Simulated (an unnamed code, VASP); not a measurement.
# One calculation of Tl, two programs

```xyz
2
Lattice="0.0000 3.3576 3.3576 3.3576 0.0000 3.3576 3.3576 3.3576 0.0000" Properties=species:S:1:pos:R:3 pbc="T T T"
Tl    0.8394    0.8394    0.8394
Tl    5.8757    5.8757    5.8757
```

Alike in both runs: task relaxation of cell and atoms; functional BLYP; k mesh 8 × 8 × 8; occupations fermi-dirac, width 0.1 eV; no spin polarisation.

|  | VASP | unnamed code |
| --- | --- | --- |
| version | VASP 6.6.1 | unnamed code |
| potentials or method | VASP PAW PBE potentials, release 64 (Tl_d), cutoff 600 eV | plane waves (420 eV) with PAW, scalar-relativistic |
| valence electrons in the cell | 26 | 26 |

The unnamed code gave:

- relaxed volume (Å³/atom): 50.76
- relaxed length of the cell vector where the two differ most in proportion (Å): 5.236

**Question.** What did VASP give for the same quantities?

**Answer.** Relaxed volume (Å³/atom): 50.77; relaxed length of the cell vector where the two differ most in proportion (Å): 5.236.

VASP's potentials were made for PBE, not for BLYP.

Neither program's run includes spin-orbit coupling. Noted on VASP's run: the volume moved by over 15 %.

Run times:

- unnamed code: 7.8 s of wall time on 2 threads of an Arm Neoverse V2.

Each run was timed once on a shared host, so it is rough. The unnamed code's time covers its whole relaxation, of 8 steps. The unnamed code was a development build.
